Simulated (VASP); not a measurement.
# TaN (R-3m) in VASP: notebook

TaN is run at these levels: PBEsol; tasks: single point.

Everything below comes from runs of VASP 6.6.1. Logs are shortened: lines on timing, memory, paths and dates and some standing lists are left out, and cuts for length are marked.

**1. The cell of the first run**

It takes space group R-3m (No. 166, trigonal). The conventional cell has a = 3.344 Å, b = 3.344 Å, c = 6.829 Å, α = 90.00°, β = 90.00°, γ = 120.00°. Ta (site symmetry -3m) has 6 N at 2.24 Å and 6 Ta at 2.98 Å within 3.0 Å. Within 3.0 Å of N (site symmetry -3m) lie 6 Ta at 2.24 Å and 6 N at 2.98 Å.

**2. Single point, PBEsol (11.02 Å³/atom)**

Contents of INCAR:

```
PREC = Accurate ; ENCUT = 520
EDIFF = 1E-7 ; ISMEAR = 0
SIGMA = 0.15 ; LREAL = False
LASPH = True ; NELM = 60
ALGO = Normal ; ISIF = 2
LWAVE = False ; LCHARG = False
GGA = PS ; NBANDS = 15
```

Contents of KPOINTS:

```
regular mesh
0
Gamma
  20 20 20
```

Contents of POSCAR:

```
TaN
1.0
   -0.2623427260      2.1025255972      2.1025255972
    2.1025255972     -0.2623427260      2.1025255972
    2.1025255972      2.1025255972     -0.2623427260
Ta N
1 1
Direct
    0.5000000000      0.5000000000      0.5000000000
    0.0000000000      0.0000000000      0.0000000000
```

Potentials or basis: VASP PAW PBE potentials, release 64 (Ta_pv, N).

Started as:

```
> cat potpaw_PBE.64/Ta_pv/POTCAR potpaw_PBE.64/N/POTCAR > POTCAR
> mpirun -np 1 vasp_std > vasp.out
```

OUTCAR:

```text
PREC = Accurate
   ENCUT = 520
   EDIFF = 1E-7
   ISMEAR = 0
   LREAL = False
   LASPH = True
   NELM = 60
   ISIF = 2
   GGA = PS

 ion  position               nearest neighbor table
   1  0.500  0.500  0.500-   2 2.24   2 2.24   2 2.24   2 2.24   2 2.24   2 2.24
   2  0.000  0.000  0.000-   1 2.24   1 2.24   1 2.24   1 2.24   1 2.24   1 2.24

  LATTYP: Found a trigonal (rhomboedric) cell.
 ALAT       =     2.9849709345
 COS(alpha) =     0.3723266135

  Lattice vectors:

 A1 = (  -0.2623427260,   2.1025255972,   2.1025255972)
 A2 = (   2.1025255972,  -0.2623427260,   2.1025255972)
 A3 = (   2.1025255972,   2.1025255972,  -0.2623427260)

Analysis of symmetry for initial positions (statically):
=====================================================================
 Subroutine PRICEL returns:
 Original cell was already a primitive cell.

 Routine SETGRP: Setting up the symmetry group for a
 trigonal (rhombohedral) supercell.

 Subroutine GETGRP returns: Found 12 space group operations
 (whereof 12 operations were pure point group operations)
 out of a pool of 12 trial point group operations.

The static configuration has the point symmetry D_3d.

Analysis of symmetry for dynamics (positions and initial velocities):
=====================================================================
 Subroutine PRICEL returns:
 Original cell was already a primitive cell.

 Routine SETGRP: Setting up the symmetry group for a
 trigonal (rhombohedral) supercell.

 Subroutine GETGRP returns: Found 12 space group operations
 (whereof 12 operations were pure point group operations)
 out of a pool of 12 trial point group operations.

The dynamic configuration has the point symmetry D_3d.

 Subroutine INISYM returns: Found 12 space group operations
 (whereof 12 operations are pure point group operations),
 and found     1 'primitive' translations

----------------------------------------------------------------------------------------

                                     Primitive cell

  volume of cell :      22.0500

  direct lattice vectors                    reciprocal lattice vectors
    -0.262342726  2.102525597  2.102525597    -0.197360099  0.225496426  0.225496426
     2.102525597 -0.262342726  2.102525597     0.225496426 -0.197360099  0.225496426
     2.102525597  2.102525597 -0.262342726     0.225496426  0.225496426 -0.197360099

  length of vectors
     2.984970934  2.984970934  2.984970934     0.375031045  0.375031045  0.375031045

  position of ions in fractional coordinates (direct lattice)
     0.500000000  0.500000000  0.500000000
     0.000000000  0.000000000  0.000000000

  ion indices of the primitive-cell ions
   primitive index   ion index
                 1           1
                 2           2

----------------------------------------------------------------------------------------

 KPOINTS: regular mesh

Automatic generation of k-mesh.
 Grid dimensions read from file:
 generate k-points for:   20   20   20

 Generating k-lattice:

  Cartesian coordinates                     Fractional coordinates (reciprocal lattice)
    -0.009868005  0.011274821  0.011274821     0.050000000  0.000000000  0.000000000
     0.011274821 -0.009868005  0.011274821     0.000000000  0.050000000  0.000000000
     0.011274821  0.011274821 -0.009868005     0.000000000  0.000000000  0.050000000

  Length of vectors
     0.018751552  0.018751552  0.018751552

  Shift w.r.t. Gamma in fractional coordinates (k-lattice)
     0.000000000  0.000000000  0.000000000

 Subroutine IBZKPT returns following result:
 ===========================================

 Found    781 irreducible k-points:

 Following reciprocal coordinates:
            Coordinates               Weight
  0.000000  0.000000  0.000000      1.000000
  0.050000  0.000000  0.000000      6.000000
  0.100000  0.000000  0.000000      6.000000
  0.150000  0.000000 -0.000000      6.000000
  0.200000  0.000000  0.000000      6.000000
  0.250000 -0.000000 -0.000000      6.000000
[... 16 lines left out ...]
 -0.400000  0.050000 -0.000000     12.000000
 -0.350000  0.050000 -0.000000     12.000000
 [... further k-points ...]
   k-points           NKPTS =    781   k-points in BZ     NKDIM =    781   number of bands    NBANDS=     15
   number of dos      NEDOS =    301   number of ions     NIONS =      2
   total plane-waves  NPLWV =  13824
   dimension x,y,z NGX =    24 NGY =   24 NGZ =   24
   dimension x,y,z NGXF=    48 NGYF=   48 NGZF=   48
   ions per type =               1   1
   NGX,Y,Z   is equivalent  to a cutoff of  13.37, 13.37, 13.37 a.u.
   NGXF,Y,Z  is equivalent  to a cutoff of  26.73, 26.73, 26.73 a.u.
 SYSTEM =  unknown system
   PREC   = accura    normal or accurate (medium, high low for compatibility)
   ISTART =      0    job   : 0-new  1-cont  2-samecut
   ICHARG =      2    charge: 1-file 2-atom 10-const
   ISPIN  =      1    spin polarized calculation?
   LNONCOLLINEAR =      F non collinear calculations
   LSORBIT =      F    spin-orbit coupling
   LASPH  =      T    aspherical Exc in radial PAW
   ENCUT  =  520.0 eV  38.22 Ry    6.18 a.u.   5.55  5.55  5.55*2*pi/ulx,y,z
   NELM   =     60;   NELMIN=  2; NELMDL= -5     # of ELM steps
   EDIFF  = 0.1E-06   stopping-criterion for ELM
   LREAL  =      F    real-space projection
   EDIFFG = 0.1E-05   stopping-criterion for IOM
   NSW    =      0    number of steps for IOM
   IBRION =     -1    ionic relax: 0-MD 1-quasi-New 2-CG
   NFREE  =      0    steps in history (QN), initial steepest desc. (CG)
   ISIF   =      2    stress and relaxation
   ISYM   =      2    0-nonsym 1-usesym 2-fastsym
   POTIM  = 0.5000    time-step for ionic-motion
   TEBEG  =    0.0;   TEEND  =   0.0 temperature during run
   PSTRESS=    0.0 pullay stress
   NELECT =      16.0000    total number of electrons
   NUPDOWN=      -1.0000    fix difference up-down
   EMIN   =  10.00;   EMAX   =-10.00  energy-range for DOS
   EFERMI =   0.00;   METHOD = LEGACY
   ISMEAR =     0;   SIGMA  =   0.15  broadening in eV -4-tet -1-fermi 0-gaus
   EFERMI_NEDOS =   21; number of points for ismear=-14 and -15
   IALGO  =     38    algorithm
   IMIX   =      4    mixing-type and parameters
     AMIX     =   0.40;   BMIX     =  1.00
     AMIX_MAG =   1.60;   BMIX_MAG =  1.00
  volume/ion in A,a.u.               =      11.02        74.40
  Fermi-wavevector in a.u.,A,eV,Ry     =   1.471110  2.779996 29.445267  2.164166
  Thomas-Fermi vector in A             =   2.586286
   LORBIT       =      0    0 simple, 1 ext, 2 COOP (PROOUT), +10 PAW based schemes
   GGA     = PS    functional components
   LHFCALC =     F    Hartree Fock is set to
   AEXX    =    0.0000 exact exchange contribution
   IVDW    =     0    specifies the selected vdW correction
   LEPSILON=     F    determine dielectric tensor
   LRPA    =     F    only Hartree local field effects (RPA)
 non-spin polarized calculation
 Gauss-broadening in eV      SIGMA  =   0.15
  energy-cutoff  :      520.00
  volume of cell :       22.05
 maximum number of plane-waves:       627
   NGX = 11   NGY = 11   NGZ = 11

 number of electron      16.0000000 magnetization

 Free energy of the ion-electron system (eV)
  ---------------------------------------------------
  ext. energy  EPLUGINS =         0.00000000
  ---------------------------------------------------
  free energy    TOTEN  =       -22.92783146 eV

  energy without entropy =      -22.91710695  energy(sigma->0) =      -22.92246921

 E-fermi :   8.6816     XC(G=0): -13.3960

 val. band max:        8.6771931242   @ k =   0.2000   0.1500   0.0500
 cond. band min:       8.6821442241   @ k =  -0.1500   0.4500   0.1000
 fundamental gap:      0.0049510999
 Fermi energy:         8.6816215845

 k-point     1 :       0.0000    0.0000    0.0000
  band No.  band energies     occupation
      1     -26.9150      2.00000
      2     -26.9150      2.00000
      3     -26.6837      2.00000
      4      -9.4679      2.00000
      5       5.1848      2.00000
      6       5.1848      2.00000
      7       5.8229      2.00000
      8       5.8229      2.00000
      9       5.9934      2.00000
     10       8.0038      2.00000
     11       9.4001      0.00000
     12       9.4001      0.00000
     13      11.4135      0.00000
     14      18.8845      0.00000
     15      21.1763      0.00000

 k-point     2 :       0.0500    0.0000    0.0000
  band No.  band energies     occupation
      1     -26.9299      2.00000
      2     -26.9148      2.00000
      3     -26.6904      2.00000
      4      -9.4137      2.00000
      5       4.7533      2.00000
      6       4.8875      2.00000
      7       5.7091      2.00000
      8       6.0229      2.00000
      9       6.2395      2.00000
     10       8.1287      2.00000
     11       9.6046      0.00000
     12       9.6071      0.00000
     13      11.5139      0.00000
     14      19.0242      0.00000
     15      21.1762      0.00000

 k-point     3 :       0.1000    0.0000    0.0000
  band No.  band energies     occupation
      1     -26.9759      2.00000
      2     -26.9143      2.00000
      3     -26.7068      2.00000
      4      -9.2546      2.00000
      5       3.9765      2.00000
      6       4.3461      2.00000
      7       5.3545      2.00000
      8       6.3320      2.00000
      9       6.6565      2.00000
     10       8.4090      1.98983
     11      10.1291      0.00000
     12      10.1539      0.00000
     13      11.8243      0.00000
     14      19.4163      0.00000
     15      21.1758      0.00000

 k-point     4 :       0.1500    0.0000   -0.0000
  band No.  band energies     occupation
      1     -27.0530      2.00000
      2     -26.9134      2.00000
      3     -26.7256      2.00000
      4      -9.0007      2.00000
      5       3.1115      2.00000
      6       3.7619      2.00000
      7       4.9191      2.00000
      8       6.6599      2.00000
      9       7.1228      2.00000
     10       8.7027      0.84269
     11      10.8177      0.00000
     12      10.9244      0.00000
     13      12.3351      0.00000
     14      19.9668      0.00000
     15      21.1757      0.00000
[... 307 lines left out ...]
 k-point    22 :      -0.4500    0.0500   -0.0000
  band No.  band energies     occupation
      1     -27.6163      2.00000
      2     -26.9178      2.00000
      3     -26.8003      2.00000
      4      -6.7993      2.00000
      5      -1.0089      2.00000
      6       1.5351      2.00000
      7       3.1201      2.00000
      8       8.9405      0.01466
      9       9.2360      0.00000
     10      12.1862      0.00000
     11      13.8866      0.00000
     12      15.2062      0.00000
     13      15.8119      0.00000
     14      19.2337      0.00000
     15      19.9832      0.00000

 k-point    23 :      -0.4000    0.0500   -0.0000
  band No.  band energies     occupation
      1     -27.5715      2.00000
      2     -26.9204      2.00000
      3     -26.7960      2.00000
      4      -7.0051      2.00000
      5      -0.7119      2.00000
      6       1.6763      2.00000
      7       3.1691      2.00000
      8       8.7671      0.42046
      9       9.2654      0.00000
     10      11.3067      0.00000
     11      14.2178      0.00000
     12      14.9128      0.00000
     13      15.4463      0.00000
     14      19.3051      0.00000
     15      20.4055      0.00000

 k-point    24 :      -0.3500    0.0500   -0.0000
  band No.  band energies     occupation
      1     -27.4972      2.00000
      2     -26.9230      2.00000
      3     -26.7885      2.00000
      4      -7.3319      2.00000
      5      -0.2224      2.00000
      6       1.9146      2.00000
      7       3.2952      2.00000
      8       8.4693      1.95472
      9       9.1914      0.00000
     10      10.4577      0.00000
     11      13.9779      0.00000
     12      14.5141      0.00000
     13      15.0008      0.00000
     14      19.5160      0.00000
     15      21.1686      0.00000

 [... further k-points ...]

------------------------ aborting loop because EDIFF is reached ----------------------------------------

  FORCE on cell =-STRESS in cart. coord.  units (eV):
  Direction    XX          YY          ZZ          XY          YZ          ZX
  --------------------------------------------------------------------------------------
  -------------------------------------------------------------------------------------
  Total       -2.0029998     -2.0029998     -2.0029998      1.4204848      1.4204848      1.4204848
  in kB     -145.5401727   -145.5401727   -145.5401727    103.2139909    103.2139909    103.2139909
  external PRESSURE =    -145.5401727 kB  Pullay stress =       0.0000000 kB

 VOLUME and BASIS-vectors are now :
 -----------------------------------------------------------------------------
  energy-cutoff  :      520.00
  volume of cell :       22.05
      direct lattice vectors                 reciprocal lattice vectors
    -0.262342726  2.102525597  2.102525597    -0.197360099  0.225496426  0.225496426
     2.102525597 -0.262342726  2.102525597     0.225496426 -0.197360099  0.225496426
     2.102525597  2.102525597 -0.262342726     0.225496426  0.225496426 -0.197360099

 POSITION                                       TOTAL-FORCE (eV/Angst)
 -----------------------------------------------------------------------------------
      1.97135      1.97135      1.97135         0.000000     -0.000000     -0.000000
      0.00000      0.00000      0.00000        -0.000000      0.000000      0.000000
 -----------------------------------------------------------------------------------
    total drift:                                0.000000     -0.000000     -0.000000

  FREE ENERGIE OF THE ION-ELECTRON SYSTEM (eV)
  ---------------------------------------------------
  free  energy   TOTEN  =       -22.9278314596 eV

  energy  without entropy=      -22.9171069544  energy(sigma->0) =      -22.92246921
```

Run time: 85 s. Hardware: 1 thread of Intel Xeon Platinum 8559C (Emerald Rapids), shared host; peak memory 0.36 GiB.

What came out:

| Quantity | Value |
| --- | --- |
| Free energy | -22.9278 eV |
| Pressure | -14.6 GPa |
| Band gap on the k mesh | zero (bands 8 and 9 overlap by 5.42 eV) |

Levels at points of the mesh, in eV from the Fermi level:
| k point | band 4 | band 5 | band 6 | band 7 | band 8 | band 9 | band 10 | band 11 | band 12 | band 13 |
| --- | --- | --- | --- | --- | --- | --- | --- | --- | --- | --- |
| (0.00, 0.00, 0.00) | -18.15 | -3.50 | -3.50 | -2.86 | -2.86 | -2.69 | -0.68 | 0.72 | 0.72 | 2.73 |
| (0.50, 0.00, 0.00) | -15.41 | -9.83 | -7.23 | -5.55 | 0.29 | 0.57 | 4.34 | 4.47 | 6.58 | 7.29 |
| (0.50, 0.50, 0.00) | -16.76 | -6.27 | -4.96 | -4.68 | -3.52 | 1.79 | 2.43 | 4.10 | 4.26 | 7.72 |
| (0.50, 0.50, 0.50) | -14.89 | -9.52 | -7.89 | -7.89 | 2.68 | 3.28 | 3.28 | 3.64 | 7.95 | 7.95 |

Caveat: the cell stands under tension; the PAW data sets were made with another functional, which shifts forces and pressure a little; spin-orbit coupling is left out, which moves the levels of the heavy elements.

**3. Single point, PBEsol (11.02 Å³/atom)**

Contents of INCAR:

```
SYSTEM = TaN
  PREC = Accurate
  ENCUT = 520
  EDIFF = 1E-7
  ISMEAR = 0
  SIGMA = 0.15
  LREAL = .False.
  LASPH = .True.
  NELM = 100
  ALGO = Normal
  ISIF = 2
  LWAVE = .False.
  LCHARG = .False.
  GGA = PS
  NBANDS = 15
```

Contents of KPOINTS:

```
regular mesh
0
Gamma
  20 20 20
  0 0 0
```

Contents of POSCAR:

```
TaN
1.0
    0.1838202433      2.3212649331      2.3212649331
    2.3212649331      0.1838202433      2.3212649331
    2.3212649331      2.3212649331      0.1838202433
Ta N
1 1
Direct
    0.5000000000      0.5000000000      0.5000000000
    0.0000000000      0.0000000000      0.0000000000
```

Potentials or basis: VASP PAW PBE potentials, release 64 (Ta_pv, N).

Started as:

```
> cat potpaw_PBE.64/Ta_pv/POTCAR potpaw_PBE.64/N/POTCAR > POTCAR
> mpirun -np 1 vasp_std > vasp.out
```

Wall time 88 s (1 thread of Intel Xeon Platinum 8559C (Emerald Rapids), shared host); peak memory 0.36 GiB.

Results (log left out):

```
Free energy            : -23.0930 eV
Pressure               : -14.8 GPa
Band gap on the k mesh : zero (bands 8 and 9 overlap by 2.70 eV)
```

Stress tensor (GPa, compression positive):
```
-14.79  -4.20  -4.20
 -4.20 -14.79  -4.20
 -4.20  -4.20 -14.79
```

Levels at points of the mesh, in eV from the Fermi level:
| k point | band 5 | band 6 | band 7 | band 8 | band 9 | band 10 | band 11 | band 12 |
| --- | --- | --- | --- | --- | --- | --- | --- | --- |
| (0.00, 0.00, 0.00) | -3.92 | -3.19 | -3.13 | -3.13 | -1.39 | -1.39 | 0.46 | 0.46 |
| (0.50, 0.00, 0.00) | -9.82 | -7.81 | -6.64 | 0.25 | 3.10 | 3.34 | 3.83 | 7.25 |
| (0.50, 0.50, 0.00) | -6.37 | -5.10 | -4.56 | -3.92 | 1.94 | 3.01 | 3.90 | 4.11 |
| (0.50, 0.50, 0.50) | -10.02 | -6.29 | -6.29 | 1.31 | 1.42 | 1.42 | 4.52 | 6.60 |

Caveat: the cell stands under tension; the PAW data sets were made with another functional, which shifts forces and pressure a little; spin-orbit coupling is left out, which moves the levels of the heavy elements.
